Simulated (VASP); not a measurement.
# Mo (I4/mmm) in VASP: a series of runs

The runs below take Mo through single point, with PBEsol.

Everything below comes from runs of VASP 6.6.1. Logs are shortened: lines on timing, memory, paths and dates and some standing lists are left out, and cuts for length are marked.

**1. The cell of the first run**

The structure is tetragonal, space group I4/mmm (No. 139). The conventional cell has a = 3.142 Å, b = 3.142 Å, c = 2.985 Å, α = 90.00°, β = 90.00°, γ = 90.00°. Within 3.5 Å of Mo (site symmetry 4/mmm) lie 14 Mo at 2.68 to 3.14 Å.

**2. Single point, PBEsol (strain -0.0500 x Voigt [1, 0, 0, 0, 0, 0])**

Input file INCAR:

```
SYSTEM = Mo
PREC = Accurate ; ENCUT = 520
EDIFF = 1E-6 ; ISMEAR = 0
SIGMA = 0.15 ; LREAL = .False.
LASPH = .True. ; NELM = 80
ALGO = Fast ; ISIF = 2
LWAVE = .False. ; LCHARG = .False.
GGA = PS ; NBANDS = 13
```

Input file KPOINTS:

```
regular mesh
0
Gamma
  22 22 22
  0 0 0
```

Input file POSCAR:

```
Mo
1.0
   -1.4924500000      1.5710000000      1.5710000000
    1.4924500000     -1.5710000000      1.5710000000
    1.4924500000      1.5710000000     -1.5710000000
Mo
1
Direct
    0.0000000000      0.0000000000      0.0000000000
```

Potentials or basis: VASP PAW PBE potentials, release 64 (Mo_sv).

Started as:

```
cat potpaw_PBE.64/Mo_sv/POTCAR > POTCAR
mpirun -np 1 vasp_std > vasp.out
```

OUTCAR:

```text
SYSTEM = Mo
   PREC = Accurate
   ENCUT = 520
   EDIFF = 1E-6
   ISMEAR = 0
   LREAL = .False.
   LASPH = .True.
   NELM = 80
   ISIF = 2
   GGA = PS

 ion  position               nearest neighbor table
   1  0.000  0.000  0.000-

  LATTYP: Found a body centered tetragonal cell.
 ALAT       =     3.1420000000
 C/A-ratio  =     0.9500000000

  Lattice vectors:

 A1 = (  -1.4924500000,   1.5710000000,  -1.5710000000)
 A2 = (  -1.4924500000,  -1.5710000000,   1.5710000000)
 A3 = (   1.4924500000,   1.5710000000,   1.5710000000)

Analysis of symmetry for initial positions (statically):
=====================================================================
 Subroutine PRICEL returns:
 Original cell was already a primitive cell.

 Routine SETGRP: Setting up the symmetry group for a
 body centered tetragonal supercell.

 Subroutine GETGRP returns: Found 16 space group operations
 (whereof 16 operations were pure point group operations)
 out of a pool of 16 trial point group operations.

The static configuration has the point symmetry D_4h.

Analysis of symmetry for dynamics (positions and initial velocities):
=====================================================================
 Subroutine PRICEL returns:
 Original cell was already a primitive cell.

 Routine SETGRP: Setting up the symmetry group for a
 body centered tetragonal supercell.

 Subroutine GETGRP returns: Found 16 space group operations
 (whereof 16 operations were pure point group operations)
 out of a pool of 16 trial point group operations.

The dynamic configuration has the point symmetry D_4h.

 Subroutine INISYM returns: Found 16 space group operations
 (whereof 16 operations are pure point group operations),
 and found     1 'primitive' translations

----------------------------------------------------------------------------------------

                                     Primitive cell

  volume of cell :      14.7337

  direct lattice vectors                    reciprocal lattice vectors
    -1.492450000  1.571000000  1.571000000     0.000000000  0.318268619  0.318268619
     1.492450000 -1.571000000  1.571000000     0.335019599  0.000000000  0.318268619
     1.492450000  1.571000000 -1.571000000     0.335019599  0.318268619  0.000000000

  length of vectors
     2.676469503  2.676469503  2.676469503     0.450099797  0.462096359  0.462096359

  position of ions in fractional coordinates (direct lattice)
     0.000000000  0.000000000  0.000000000

  ion indices of the primitive-cell ions
   primitive index   ion index
                 1           1

----------------------------------------------------------------------------------------

 KPOINTS: regular mesh

Automatic generation of k-mesh.
 Grid dimensions read from file:
 generate k-points for:   22   22   22

 Generating k-lattice:

  Cartesian coordinates                     Fractional coordinates (reciprocal lattice)
     0.000000000  0.014466755  0.014466755     0.045454545  0.000000000  0.000000000
     0.015228164  0.000000000  0.014466755     0.000000000  0.045454545  0.000000000
     0.015228164  0.014466755  0.000000000     0.000000000  0.000000000  0.045454545

  Length of vectors
     0.020459082  0.021004380  0.021004380

  Shift w.r.t. Gamma in fractional coordinates (k-lattice)
     0.000000000  0.000000000  0.000000000

 Subroutine IBZKPT returns following result:
 ===========================================

 Found    834 irreducible k-points:

 Following reciprocal coordinates:
            Coordinates               Weight
  0.000000  0.000000  0.000000      1.000000
  0.045455  0.000000  0.000000      4.000000
  0.090909  0.000000  0.000000      4.000000
  0.136364  0.000000  0.000000      4.000000
  0.181818  0.000000  0.000000      4.000000
  0.227273  0.000000  0.000000      4.000000
[... 16 lines left out ...]
  0.454545  0.045455  0.000000     16.000000
  0.000000  0.090909  0.000000      8.000000
 [... further k-points ...]
   k-points           NKPTS =    834   k-points in BZ     NKDIM =    834   number of bands    NBANDS=     13
   number of dos      NEDOS =    301   number of ions     NIONS =      1
   total plane-waves  NPLWV =   8000
   dimension x,y,z NGX =    20 NGY =   20 NGZ =   20
   dimension x,y,z NGXF=    40 NGYF=   40 NGZF=   40
   ions per type =               1
   NGX,Y,Z   is equivalent  to a cutoff of  12.42, 12.42, 12.42 a.u.
   NGXF,Y,Z  is equivalent  to a cutoff of  24.85, 24.85, 24.85 a.u.
 SYSTEM =  Mo
   PREC   = accura    normal or accurate (medium, high low for compatibility)
   ISTART =      0    job   : 0-new  1-cont  2-samecut
   ICHARG =      2    charge: 1-file 2-atom 10-const
   ISPIN  =      1    spin polarized calculation?
   LNONCOLLINEAR =      F non collinear calculations
   LSORBIT =      F    spin-orbit coupling
   LASPH  =      T    aspherical Exc in radial PAW
   ENCUT  =  520.0 eV  38.22 Ry    6.18 a.u.   4.98  4.98  4.98*2*pi/ulx,y,z
   NELM   =     80;   NELMIN=  2; NELMDL= -5     # of ELM steps
   EDIFF  = 0.1E-05   stopping-criterion for ELM
   LREAL  =      F    real-space projection
   EDIFFG = 0.1E-04   stopping-criterion for IOM
   NSW    =      0    number of steps for IOM
   IBRION =     -1    ionic relax: 0-MD 1-quasi-New 2-CG
   NFREE  =      0    steps in history (QN), initial steepest desc. (CG)
   ISIF   =      2    stress and relaxation
   ISYM   =      2    0-nonsym 1-usesym 2-fastsym
   POTIM  = 0.5000    time-step for ionic-motion
   TEBEG  =    0.0;   TEEND  =   0.0 temperature during run
   PSTRESS=    0.0 pullay stress
   NELECT =      14.0000    total number of electrons
   NUPDOWN=      -1.0000    fix difference up-down
   EMIN   =  10.00;   EMAX   =-10.00  energy-range for DOS
   EFERMI =   0.00;   METHOD = LEGACY
   ISMEAR =     0;   SIGMA  =   0.15  broadening in eV -4-tet -1-fermi 0-gaus
   EFERMI_NEDOS =   21; number of points for ismear=-14 and -15
   IALGO  =     68    algorithm
   IMIX   =      4    mixing-type and parameters
     AMIX     =   0.40;   BMIX     =  1.00
     AMIX_MAG =   1.60;   BMIX_MAG =  1.00
  volume/ion in A,a.u.               =      14.73        99.43
  Fermi-wavevector in a.u.,A,eV,Ry     =   1.609460  3.041438 35.243998  2.590361
  Thomas-Fermi vector in A             =   2.705166
   LORBIT       =      0    0 simple, 1 ext, 2 COOP (PROOUT), +10 PAW based schemes
   GGA     = PS    functional components
   LHFCALC =     F    Hartree Fock is set to
   AEXX    =    0.0000 exact exchange contribution
   IVDW    =     0    specifies the selected vdW correction
   LEPSILON=     F    determine dielectric tensor
   LRPA    =     F    only Hartree local field effects (RPA)
 non-spin polarized calculation
 RMM-DIIS sequential band-by-band and
 Gauss-broadening in eV      SIGMA  =   0.15
  energy-cutoff  :      520.00
  volume of cell :       14.73
 maximum number of plane-waves:       418
   NGX =  9   NGY =  9   NGZ =  9

 number of electron      14.0000000 magnetization

 Free energy of the ion-electron system (eV)
  ---------------------------------------------------
  ext. energy  EPLUGINS =         0.00000000
  ---------------------------------------------------
  free energy    TOTEN  =       -11.72833675 eV

  energy without entropy =      -11.72138942  energy(sigma->0) =      -11.72486308

 E-fermi :  13.4433     XC(G=0): -13.8646

 val. band max:       13.4426894074   @ k =   0.2727  -0.2727   0.2727
 cond. band min:      13.4456256868   @ k =   0.4545  -0.2727   0.2727
 fundamental gap:      0.0029362794
 Fermi energy:        13.4432500615

 k-point     1 :       0.0000    0.0000    0.0000
  band No.  band energies     occupation
      1     -47.7632      2.00000
      2     -20.9082      2.00000
      3     -20.9082      2.00000
      4     -20.8807      2.00000
      5       5.9705      2.00000
      6      11.5432      2.00000
      7      12.2021      2.00000
      8      12.2021      2.00000
      9      14.7354      0.00000
     10      15.5984      0.00000
     11      28.0132      0.00000
     12      28.0132      0.00000
     13      29.0678      0.00000

 k-point     2 :       0.0455    0.0000    0.0000
  band No.  band energies     occupation
      1     -47.7568      2.00000
      2     -20.9455      2.00000
      3     -20.9076      2.00000
      4     -20.8910      2.00000
      5       6.0661      2.00000
      6      11.5448      2.00000
      7      12.1516      2.00000
      8      12.2920      2.00000
      9      14.6500      0.00000
     10      15.5873      0.00000
     11      28.0919      0.00000
     12      28.2233      0.00000
     13      29.2240      0.00000

 k-point     3 :       0.0909    0.0000    0.0000
  band No.  band energies     occupation
      1     -47.7380      2.00000
      2     -21.0537      2.00000
      3     -20.9208      2.00000
      4     -20.9061      2.00000
      5       6.3424      2.00000
      6      11.5422      2.00000
      7      12.0076      2.00000
      8      12.5595      2.00000
      9      14.4383      0.00000
     10      15.5581      0.00000
     11      28.2995      0.00000
     12      28.7899      0.00000
     13      29.6843      0.00000

 k-point     4 :       0.1364    0.0000    0.0000
  band No.  band energies     occupation
      1     -47.7083      2.00000
      2     -21.2220      2.00000
      3     -20.9676      2.00000
      4     -20.9037      2.00000
      5       6.7657      2.00000
      6      11.5211      2.00000
      7      11.7902      2.00000
      8      12.9968      1.99997
      9      14.2078      0.00000
     10      15.5212      0.00000
     11      28.5416      0.00000
     12      29.5220      0.00000
     13      30.4258      0.00000

 k-point     5 :       0.1818    0.0000    0.0000
  band No.  band energies     occupation
      1     -47.6699      2.00000
      2     -21.4341      2.00000
      3     -21.0272      2.00000
      4     -20.9007      2.00000
      5       7.2699      2.00000
      6      11.4910      2.00000
      7      11.5259      2.00000
      8      13.5907      0.16460
      9      14.0691      0.00000
     10      15.4897      0.00000
     11      28.6488      0.00000
     12      30.0844      0.00000
     13      31.4169      0.00000
[... 257 lines left out ...]
 k-point    22 :       0.4091    0.0455    0.0000
  band No.  band energies     occupation
      1     -47.4499      2.00000
      2     -22.5304      2.00000
      3     -21.3586      2.00000
      4     -20.8991      2.00000
      5       7.9365      2.00000
      6      10.2981      2.00000
      7      13.9765      0.00000
      8      14.8187      0.00000
      9      15.8219      0.00000
     10      18.2706      0.00000
     11      25.9510      0.00000
     12      26.2085      0.00000
     13      32.7593      0.00000

 k-point    23 :       0.4545    0.0455    0.0000
  band No.  band energies     occupation
      1     -47.4366      2.00000
      2     -22.5928      2.00000
      3     -21.3781      2.00000
      4     -20.8982      2.00000
      5       7.8686      2.00000
      6      10.2342      2.00000
      7      14.4525      0.00000
      8      14.7526      0.00000
      9      15.9438      0.00000
     10      18.6838      0.00000
     11      25.6428      0.00000
     12      25.8217      0.00000
     13      32.1487      0.00000

 k-point    24 :       0.0000    0.0909    0.0000
  band No.  band energies     occupation
      1     -47.7365      2.00000
      2     -21.0400      2.00000
      3     -20.9538      2.00000
      4     -20.8980      2.00000
      5       6.3640      2.00000
      6      11.5156      2.00000
      7      12.1260      2.00000
      8      12.3649      2.00000
      9      14.6994      0.00000
     10      15.3602      0.00000
     11      28.5729      0.00000
     12      28.6978      0.00000
     13      29.5597      0.00000

 [... further k-points ...]

------------------------ aborting loop because EDIFF is reached ----------------------------------------

  FORCE on cell =-STRESS in cart. coord.  units (eV):
  Direction    XX          YY          ZZ          XY          YZ          ZX
  --------------------------------------------------------------------------------------
  -------------------------------------------------------------------------------------
  Total        2.3041981      0.6419852      0.6419852      0.0000000      0.0000000      0.0000000
  in kB      250.5637487     69.8109365     69.8109365      0.0000000      0.0000000      0.0000000
  external PRESSURE =     130.0618739 kB  Pullay stress =       0.0000000 kB

 VOLUME and BASIS-vectors are now :
 -----------------------------------------------------------------------------
  energy-cutoff  :      520.00
  volume of cell :       14.73
      direct lattice vectors                 reciprocal lattice vectors
    -1.492450000  1.571000000  1.571000000     0.000000000  0.318268619  0.318268619
     1.492450000 -1.571000000  1.571000000     0.335019599  0.000000000  0.318268619
     1.492450000  1.571000000 -1.571000000     0.335019599  0.318268619  0.000000000

 POSITION                                       TOTAL-FORCE (eV/Angst)
 -----------------------------------------------------------------------------------
      0.00000      0.00000      0.00000         0.000000     -0.000000     -0.000000
 -----------------------------------------------------------------------------------
    total drift:                                0.000000     -0.000000      0.000000

  FREE ENERGIE OF THE ION-ELECTRON SYSTEM (eV)
  ---------------------------------------------------
  free  energy   TOTEN  =       -11.7283367513 eV

  energy  without entropy=      -11.7213894168  energy(sigma->0) =      -11.72486308
```

Run time: 62 s. Hardware: 1 thread of AMD EPYC 9R45 (Zen 5), shared host; peak memory 0.22 GiB.

What came out:

| Item | Value |
| --- | --- |
| Free energy | -11.7283 eV |
| Pressure | 13.0 GPa |
| Band gap on the k mesh | zero (bands 7 and 8 overlap by 5.71 eV) |

Caveat: the cell differs from its parent crystal (strain -0.0500 x Voigt [1, 0, 0, 0, 0, 0]); the stress differs along the axes, from 7 to 25 GPa; the PAW data sets were made with another functional, which shifts forces and pressure a little.

**3. Single point, PBEsol (strain -0.0250 x Voigt [1, 0, 0, 0, 0, 0])**

Input file INCAR:

```
SYSTEM = Mo
  PREC = Accurate
  ENCUT = 520
  EDIFF = 1E-6
  ISMEAR = 0
  SIGMA = 0.15
  LREAL = .False.
  LASPH = .True.
  NELM = 80
  ALGO = Fast
  ISIF = 2
  LWAVE = .False.
  LCHARG = .False.
  GGA = PS
  NBANDS = 13
```

Input file KPOINTS:

```
Automatic mesh
0
Gamma
  22 22 22
  0 0 0
```

Input file POSCAR:

```
Mo
1.0
   -1.5317250000      1.5710000000      1.5710000000
    1.5317250000     -1.5710000000      1.5710000000
    1.5317250000      1.5710000000     -1.5710000000
Mo
1
Direct
    0.0000000000      0.0000000000      0.0000000000
```

Potentials or basis: VASP PAW PBE potentials, release 64 (Mo_sv).

Started as:

```
cat potpaw_PBE.64/Mo_sv/POTCAR > POTCAR
mpirun -np 1 vasp_std > vasp.out
```

Run time: 62 s. Hardware: 1 thread of AMD EPYC 9R45 (Zen 5), shared host; peak memory 0.22 GiB.

Results (log left out):

```yaml
Free_energy: -11.7706 eV
Pressure: 4.5 GPa
Band_gap_on_the_k_mesh: zero (bands 7 and 8 overlap by 5.53 eV)
```

Stress tensor (GPa, compression positive):
```
10.13  0.00  0.00
 0.00  1.74  0.00
 0.00  0.00  1.74
```

Levels at points of the mesh, in eV from the Fermi level:
| k point | band 3 | band 4 | band 5 | band 6 | band 7 | band 8 | band 9 | band 10 | band 11 | band 12 |
| --- | --- | --- | --- | --- | --- | --- | --- | --- | --- | --- |
| (0.00, 0.00, 0.00) | -34.40 | -34.39 | -7.38 | -1.62 | -1.31 | -1.31 | 1.51 | 1.91 | 14.70 | 14.70 |
| (0.50, 0.00, 0.00) | -34.86 | -34.39 | -5.52 | -3.34 | 1.51 | 1.61 | 2.30 | 4.99 | 12.00 | 12.07 |
| (0.00, 0.50, 0.00) | -34.90 | -34.42 | -5.56 | -3.67 | 1.82 | 1.84 | 2.56 | 5.04 | 11.98 | 12.25 |
| (0.50, 0.50, 0.50) | -35.50 | -35.41 | -5.76 | -5.69 | 4.19 | 4.19 | 4.28 | 9.07 | 9.07 | 9.74 |

Caveat: the cell differs from its parent crystal (strain -0.0250 x Voigt [1, 0, 0, 0, 0, 0]); the stress differs along the axes, from 2 to 10 GPa; the PAW data sets were made with another functional, which shifts forces and pressure a little.

**4. Single point, PBEsol (strain +0.0250 x Voigt [1, 0, 0, 0, 0, 0])**

Input file INCAR:

```
SYSTEM = Mo
  PREC = Accurate
  ENCUT = 520
  EDIFF = 1E-7
  ISMEAR = 0
  SIGMA = 0.15
  LREAL = .FALSE.
  LASPH = .TRUE.
  NELM = 60
  ALGO = Fast
  ISIF = 2
  LWAVE = .FALSE.
  LCHARG = .TRUE.
  GGA = PS
  LELF = .TRUE.
  LVHAR = .TRUE.
  NBANDS = 13
```

Input file KPOINTS:

```
regular mesh
0
G
  22 22 22
  0 0 0
```

Input file POSCAR:

```
Mo
1.0
   -1.6102750000      1.5710000000      1.5710000000
    1.6102750000     -1.5710000000      1.5710000000
    1.6102750000      1.5710000000     -1.5710000000
Mo
1
Direct
    0.0000000000      0.0000000000      0.0000000000
```

Started as:

```
cat potpaw_PBE.64/Mo_sv/POTCAR > POTCAR
mpirun -np 1 vasp_std > vasp.out
```

Wall time 77 s (1 thread of AMD EPYC 9R45 (Zen 5), shared host); peak memory 0.23 GiB.

The run converged. Its results:

```yaml
Free_energy: -11.7594 eV
Pressure: -8.9 GPa
Band_gap_on_the_k_mesh: zero (bands 7 and 8 overlap by 5.03 eV)
```

Stress tensor (GPa, compression positive):
```
-13.61   0.00   0.00
  0.00  -6.54   0.00
  0.00   0.00  -6.54
```

Levels at points of the mesh, in eV from the Fermi level:
```
           k point  band 4  band 5  band 6  band 7  band 8  band 9  band 10  band 11
(0.00, 0.00, 0.00)  -34.50   -7.21   -1.40   -1.40   -1.13    1.45     1.80    14.50
(0.50, 0.00, 0.00)  -34.53   -5.26   -3.50    1.69    1.89    2.39     4.72    11.55
(0.00, 0.50, 0.00)  -34.50   -5.22   -3.21    1.49    1.50    2.27     4.65    11.31
(0.50, 0.50, 0.50)  -35.40   -5.35   -5.29    3.88    3.96    3.96     8.48     9.12
```

Caveat: the cell differs from its parent crystal (strain +0.0250 x Voigt [1, 0, 0, 0, 0, 0]); the stress differs along the axes, from -14 to -7 GPa; the PAW data sets were made with another functional, which shifts forces and pressure a little.

(Part 1 of 2 ends here.)
